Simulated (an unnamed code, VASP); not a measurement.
**Si8N: VASP beside the unnamed code**

```
Si N
1.0
     4.72183    2.72615    1.88746
    -4.72183    2.72615    1.88746
     0.00000   -5.45229    1.88746
Si N
8 1
Direct
  0.01980 0.71790 0.52168
  0.98020 0.28210 0.47832
  0.71400 0.71400 0.71400
  0.28210 0.47832 0.98020
  0.47832 0.98020 0.28210
  0.71790 0.52168 0.01980
  0.28600 0.28600 0.28600
  0.52168 0.01980 0.71790
  0.21790 0.02168 0.01980
```

Alike in both runs: task single point; functional PBE; k mesh 6 × 6 × 6; occupations gaussian, width 0.15 eV; no spin polarisation.

```csv
,VASP,unnamed code
version,VASP 6.6.1,unnamed code
potentials or method,"VASP PAW PBE potentials, release 64 (Si, N)","scalar-relativistic, plane waves, PAW"
plane-wave cutoff (eV),520,420
valence electrons in the cell,37,37
```

The unnamed code gave:

| Quantity | Value |
| --- | --- |
| gap on the k mesh at the Fermi level (eV) | none |
| pressure (GPa) | 7.0 |
| traceless stress, the component that is largest in VASP (GPa) | -8.65 |
| rms of the force components (eV/Å) | 1.833 |

**Question.** What did VASP give for the same quantities?

**Answer.** gap on the k mesh at the Fermi level (eV): none; pressure (GPa): 6.9; traceless stress, the component that is largest in VASP (GPa): -8.65; rms of the force components (eV/Å): 1.835.

Atom by atom the forces differ by 0.005 eV/Å (rms over components). A gap of «none» marks a metal or a gap that the smearing closes. The functional is the same, so the differences come from potentials, cutoffs and numerics.

How long it took:

|  | VASP | unnamed code |
| --- | --- | --- |
| wall time | not given | 16 s |
| run on | 1 core | 4 threads |
| processor | virtual AMD Turin | Arm Neoverse V1 |
| launch command | `mpirun -np 1 vasp_std > vasp.out` | `dft run input.yaml --threads 4 --pin off --max-ram 8192MiB --backend cpu --events-out ev --progress --plain --runs-dir out` |

Each run was timed once on a host shared with other jobs, which can slow it. A time includes anything else that the run computed. The unnamed code was a development build. These times show the scale of the cost.
